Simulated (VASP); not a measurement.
# Au (Fm-3m) in VASP: single point with PBEsol

Aim: the single point of Au with PBEsol.

All numbers are computed with VASP 6.6.1; they aren't measurements. Logs are shortened: lines on timing, memory, paths and dates and some standing lists are left out, and cuts for length are marked.

## 1. The cell of the first run

The structure is cubic, space group Fm-3m (No. 225). Conventional cell: a = 4.084 Å, b = 4.084 Å, c = 4.084 Å, α = 90.00°, β = 90.00°, γ = 90.00°. Within 3.8 Å of Au (site symmetry m-3m) lie 12 Au at 2.89 Å.

## 2. Single point, PBEsol

The input, INCAR:

```
ALGO = Normal
EDIFF = 1E-6
ENCUT = 500
GGA = PS
GGA_COMPAT = False
ISIF = 2
ISMEAR = 0
LASPH = True
LCHARG = False
LREAL = False
LWAVE = False
NBANDS = 12
NELM = 120
PREC = Accurate
SIGMA = 0.1
```

The input, KPOINTS:

```
k-points
0
Gamma
  18 18 18
```

The input, POSCAR:

```
Au
1.0
    0.0000000000      2.0418182664      2.0418182664
    2.0418182664      0.0000000000      2.0418182664
    2.0418182664      2.0418182664      0.0000000000
Au
1
Direct
    0.0000000000      0.0000000000      0.0000000000
```

Potentials or basis: VASP PAW PBE potentials, release 64 (Au).

The run is started by

```sh
> cat potpaw_PBE.64/Au/POTCAR > POTCAR
> mpirun -np 1 vasp_std > vasp.out
```

OUTCAR:

```text
EDIFF = 1E-6
   ENCUT = 500
   GGA = PS
   ISIF = 2
   ISMEAR = 0
   LASPH = True
   LREAL = False
   NELM = 120
   PREC = Accurate

 ion  position               nearest neighbor table
   1  0.000  0.000  0.000-

  LATTYP: Found a face centered cubic cell.
 ALAT       =     4.0836365328

  Lattice vectors:

 A1 = (   0.0000000000,   2.0418182664,   2.0418182664)
 A2 = (   2.0418182664,   0.0000000000,   2.0418182664)
 A3 = (   2.0418182664,   2.0418182664,   0.0000000000)

Analysis of symmetry for initial positions (statically):
=====================================================================
 Subroutine PRICEL returns:
 Original cell was already a primitive cell.

 Routine SETGRP: Setting up the symmetry group for a
 face centered cubic supercell.

 Subroutine GETGRP returns: Found 48 space group operations
 (whereof 48 operations were pure point group operations)
 out of a pool of 48 trial point group operations.

The static configuration has the point symmetry O_h .

Analysis of symmetry for dynamics (positions and initial velocities):
=====================================================================
 Subroutine PRICEL returns:
 Original cell was already a primitive cell.

 Routine SETGRP: Setting up the symmetry group for a
 face centered cubic supercell.

 Subroutine GETGRP returns: Found 48 space group operations
 (whereof 48 operations were pure point group operations)
 out of a pool of 48 trial point group operations.

The dynamic configuration has the point symmetry O_h .

 Subroutine INISYM returns: Found 48 space group operations
 (whereof 48 operations are pure point group operations),
 and found     1 'primitive' translations

----------------------------------------------------------------------------------------

                                     Primitive cell

  volume of cell :      17.0248

  direct lattice vectors                    reciprocal lattice vectors
     0.000000000  2.041818266  2.041818266    -0.244879776  0.244879776  0.244879776
     2.041818266  0.000000000  2.041818266     0.244879776 -0.244879776  0.244879776
     2.041818266  2.041818266  0.000000000     0.244879776  0.244879776 -0.244879776

  length of vectors
     2.887567084  2.887567084  2.887567084     0.424144214  0.424144214  0.424144214

  position of ions in fractional coordinates (direct lattice)
     0.000000000  0.000000000  0.000000000

  ion indices of the primitive-cell ions
   primitive index   ion index
                 1           1

----------------------------------------------------------------------------------------

 KPOINTS: k-points

Automatic generation of k-mesh.
 Grid dimensions read from file:
 generate k-points for:   18   18   18

 Generating k-lattice:

  Cartesian coordinates                     Fractional coordinates (reciprocal lattice)
    -0.013604432  0.013604432  0.013604432     0.055555556  0.000000000  0.000000000
     0.013604432 -0.013604432  0.013604432     0.000000000  0.055555556  0.000000000
     0.013604432  0.013604432 -0.013604432     0.000000000  0.000000000  0.055555556

  Length of vectors
     0.023563567  0.023563567  0.023563567

  Shift w.r.t. Gamma in fractional coordinates (k-lattice)
     0.000000000  0.000000000  0.000000000

 Subroutine IBZKPT returns following result:
 ===========================================

 Found    195 irreducible k-points:

 Following reciprocal coordinates:
            Coordinates               Weight
  0.000000  0.000000  0.000000      1.000000
  0.055556  0.000000  0.000000      8.000000
  0.111111  0.000000  0.000000      8.000000
  0.166667  0.000000  0.000000      8.000000
  0.222222  0.000000  0.000000      8.000000
  0.277778  0.000000  0.000000      8.000000
[... 16 lines left out ...]
 -0.277778  0.055556  0.000000     24.000000
 -0.222222  0.055556  0.000000     24.000000
 [... further k-points ...]
   k-points           NKPTS =    195   k-points in BZ     NKDIM =    195   number of bands    NBANDS=     12
   number of dos      NEDOS =    301   number of ions     NIONS =      1
   total plane-waves  NPLWV =  13824
   dimension x,y,z NGX =    24 NGY =   24 NGZ =   24
   dimension x,y,z NGXF=    48 NGYF=   48 NGZF=   48
   ions per type =               1
   NGX,Y,Z   is equivalent  to a cutoff of  13.82, 13.82, 13.82 a.u.
   NGXF,Y,Z  is equivalent  to a cutoff of  27.64, 27.64, 27.64 a.u.
 SYSTEM =  unknown system
   PREC   = accura    normal or accurate (medium, high low for compatibility)
   ISTART =      0    job   : 0-new  1-cont  2-samecut
   ICHARG =      2    charge: 1-file 2-atom 10-const
   ISPIN  =      1    spin polarized calculation?
   LNONCOLLINEAR =      F non collinear calculations
   LSORBIT =      F    spin-orbit coupling
   LASPH  =      T    aspherical Exc in radial PAW
   ENCUT  =  500.0 eV  36.75 Ry    6.06 a.u.   5.26  5.26  5.26*2*pi/ulx,y,z
   NELM   =    120;   NELMIN=  2; NELMDL= -5     # of ELM steps
   EDIFF  = 0.1E-05   stopping-criterion for ELM
   LREAL  =      F    real-space projection
   EDIFFG = 0.1E-04   stopping-criterion for IOM
   NSW    =      0    number of steps for IOM
   IBRION =     -1    ionic relax: 0-MD 1-quasi-New 2-CG
   NFREE  =      0    steps in history (QN), initial steepest desc. (CG)
   ISIF   =      2    stress and relaxation
   ISYM   =      2    0-nonsym 1-usesym 2-fastsym
   POTIM  = 0.5000    time-step for ionic-motion
   TEBEG  =    0.0;   TEEND  =   0.0 temperature during run
   PSTRESS=    0.0 pullay stress
   NELECT =      11.0000    total number of electrons
   NUPDOWN=      -1.0000    fix difference up-down
   EMIN   =  10.00;   EMAX   =-10.00  energy-range for DOS
   EFERMI =   0.00;   METHOD = LEGACY
   ISMEAR =     0;   SIGMA  =   0.10  broadening in eV -4-tet -1-fermi 0-gaus
   EFERMI_NEDOS =   21; number of points for ismear=-14 and -15
   IALGO  =     38    algorithm
   IMIX   =      4    mixing-type and parameters
     AMIX     =   0.40;   BMIX     =  1.00
     AMIX_MAG =   1.60;   BMIX_MAG =  1.00
  volume/ion in A,a.u.               =      17.02       114.89
  Fermi-wavevector in a.u.,A,eV,Ry     =   1.415290  2.674510 27.253076  2.003045
  Thomas-Fermi vector in A             =   2.536743
   LORBIT       =      0    0 simple, 1 ext, 2 COOP (PROOUT), +10 PAW based schemes
   GGA     = PS    functional components
   LHFCALC =     F    Hartree Fock is set to
   AEXX    =    0.0000 exact exchange contribution
   IVDW    =     0    specifies the selected vdW correction
   LEPSILON=     F    determine dielectric tensor
   LRPA    =     F    only Hartree local field effects (RPA)
 non-spin polarized calculation
 Gauss-broadening in eV      SIGMA  =   0.10
  energy-cutoff  :      500.00
  volume of cell :       17.02
 maximum number of plane-waves:       444
 NGX is ok and might be reduce to    24

 number of electron      11.0000000 magnetization

 Free energy of the ion-electron system (eV)
  ---------------------------------------------------
  ext. energy  EPLUGINS =         0.00000000
  ---------------------------------------------------
  free energy    TOTEN  =        -3.92509403 eV

  energy without entropy =       -3.92367236  energy(sigma->0) =       -3.92438320

 E-fermi :   9.2648     XC(G=0): -12.8904

 val. band max:        9.2625442365   @ k =   0.5000   0.1667   0.0556
 cond. band min:       9.2696657705   @ k =   0.5000   0.2778   0.1111
 fundamental gap:      0.0071215339
 Fermi energy:         9.2647796345

 k-point     1 :       0.0000    0.0000    0.0000
  band No.  band energies     occupation
      1      -0.6365      2.00000
      2       4.6123      2.00000
      3       4.6123      2.00000
      4       4.6123      2.00000
      5       6.1451      2.00000
      6       6.1451      2.00000
      7      23.7934      0.00000
      8      27.7936      0.00000
      9      27.7936      0.00000
     10      27.7936      0.00000
     11      32.6631      0.00000
     12      37.3382      0.00000

 k-point     2 :       0.0556    0.0000    0.0000
  band No.  band energies     occupation
      1      -0.5284      2.00000
      2       4.5760      2.00000
      3       4.6499      2.00000
      4       4.6499      2.00000
      5       6.1276      2.00000
      6       6.1276      2.00000
      7      23.9229      0.00000
      8      27.0759      0.00000
      9      27.9229      0.00000
     10      27.9229      0.00000
     11      33.2806      0.00000
     12      35.9921      0.00000

 k-point     3 :       0.1111    0.0000    0.0000
  band No.  band energies     occupation
      1      -0.2127      2.00000
      2       4.4839      2.00000
      3       4.7483      2.00000
      4       4.7483      2.00000
      5       6.0919      2.00000
      6       6.0919      2.00000
      7      24.2168      0.00000
      8      25.5959      0.00000
      9      28.2885      0.00000
     10      28.2885      0.00000
     11      33.0590      0.00000
     12      35.3573      0.00000

 k-point     4 :       0.1667    0.0000    0.0000
  band No.  band energies     occupation
      1       0.2799      2.00000
      2       4.3873      2.00000
      3       4.8585      2.00000
      4       4.8585      2.00000
      5       6.0911      2.00000
      6       6.0911      2.00000
      7      23.4767      0.00000
      8      24.8970      0.00000
      9      28.8057      0.00000
     10      28.8057      0.00000
     11      31.6464      0.00000
     12      33.8715      0.00000

 k-point     5 :       0.2222    0.0000    0.0000
  band No.  band energies     occupation
      1       0.8770      2.00000
      2       4.3830      2.00000
      3       4.9065      2.00000
      4       4.9065      2.00000
      5       6.2006      2.00000
      6       6.2006      2.00000
      7      21.5024      0.00000
      8      24.9760      0.00000
      9      29.2275      0.00000
     10      29.2275      0.00000
     11      30.9564      0.00000
     12      32.6313      0.00000
[... 228 lines left out ...]
      1       2.0230      2.00000
      2       4.6053      2.00000
      3       4.6911      2.00000
      4       6.2788      2.00000
      5       7.0109      2.00000
      6       7.7992      2.00000
      7      14.4188      0.00000
      8      23.5942      0.00000
      9      26.0206      0.00000
     10      27.3007      0.00000
     11      33.2613      0.00000
     12      33.9205      0.00000

 k-point    22 :      -0.3333    0.0556    0.0000
  band No.  band energies     occupation
      1       1.9398      2.00000
      2       4.6997      2.00000
      3       4.7791      2.00000
      4       5.4143      2.00000
      5       6.6808      2.00000
      6       7.2661      2.00000
      7      16.4693      0.00000
      8      23.9954      0.00000
      9      26.5226      0.00000
     10      28.4393      0.00000
     11      32.0996      0.00000
     12      33.2429      0.00000

 k-point    23 :      -0.2778    0.0556    0.0000
  band No.  band energies     occupation
      1       1.6719      2.00000
      2       4.6372      2.00000
      3       4.8660      2.00000
      4       4.8842      2.00000
      5       6.3308      2.00000
      6       6.8638      2.00000
      7      18.6589      0.00000
      8      24.4885      0.00000
      9      27.2060      0.00000
     10      29.8288      0.00000
     11      30.8640      0.00000
     12      32.3594      0.00000

 k-point    24 :      -0.2222    0.0556    0.0000
  band No.  band energies     occupation
      1       1.1675      2.00000
      2       4.3344      2.00000
      3       4.9189      2.00000
      4       4.9581      2.00000
      5       6.0469      2.00000
      6       6.5317      2.00000
      7      20.8485      0.00000
      8      24.8812      0.00000
      9      27.8125      0.00000
     10      30.0850      0.00000
     11      30.6929      0.00000
     12      32.1334      0.00000

 [... further k-points ...]

------------------------ aborting loop because EDIFF is reached ----------------------------------------

  FORCE on cell =-STRESS in cart. coord.  units (eV):
  Direction    XX          YY          ZZ          XY          YZ          ZX
  --------------------------------------------------------------------------------------
  -------------------------------------------------------------------------------------
  Total       -0.0292894     -0.0292894     -0.0292894      0.0000000      0.0000000     -0.0000000
  in kB       -2.7563827     -2.7563827     -2.7563827      0.0000000      0.0000000     -0.0000000
  external PRESSURE =      -2.7563827 kB  Pullay stress =       0.0000000 kB

 VOLUME and BASIS-vectors are now :
 -----------------------------------------------------------------------------
  energy-cutoff  :      500.00
  volume of cell :       17.02
      direct lattice vectors                 reciprocal lattice vectors
     0.000000000  2.041818266  2.041818266    -0.244879776  0.244879776  0.244879776
     2.041818266  0.000000000  2.041818266     0.244879776 -0.244879776  0.244879776
     2.041818266  2.041818266  0.000000000     0.244879776  0.244879776 -0.244879776

 POSITION                                       TOTAL-FORCE (eV/Angst)
 -----------------------------------------------------------------------------------
      0.00000      0.00000      0.00000         0.000000      0.000000     -0.000000
 -----------------------------------------------------------------------------------
    total drift:                               -0.000000      0.000000      0.000000

  FREE ENERGIE OF THE ION-ELECTRON SYSTEM (eV)
  ---------------------------------------------------
  free  energy   TOTEN  =        -3.9250940291 eV

  energy  without entropy=       -3.9236723612  energy(sigma->0) =       -3.92438320
```

Run time: 29 s. Hardware: 1 thread of Intel Xeon 8481C, shared host; peak memory 0.17 GiB.

Results:

| Item | Value |
| --- | --- |
| Free energy | -3.9251 eV |
| Pressure | -0.3 GPa |
| Band gap on the k mesh | zero (an odd number of electrons rules out a gap without spin polarisation) |

Levels at points of the mesh, in eV from the Fermi level:
| k point | band 4 | band 5 | band 6 | band 7 | band 8 | band 9 |
| --- | --- | --- | --- | --- | --- | --- |
| (0.00, 0.00, 0.00) | -4.65 | -3.12 | -3.12 | 14.53 | 18.53 | 18.53 |
| (0.50, 0.00, 0.00) | -1.91 | -1.91 | -1.00 | 3.09 | 13.97 | 17.13 |
| (0.50, 0.50, 0.00) | -1.59 | -1.59 | 0.98 | 5.78 | 9.99 | 9.99 |

Caveat: the PAW data sets were made with another functional, which shifts forces and pressure a little; spin-orbit coupling is left out, which moves the levels of the heavy elements.
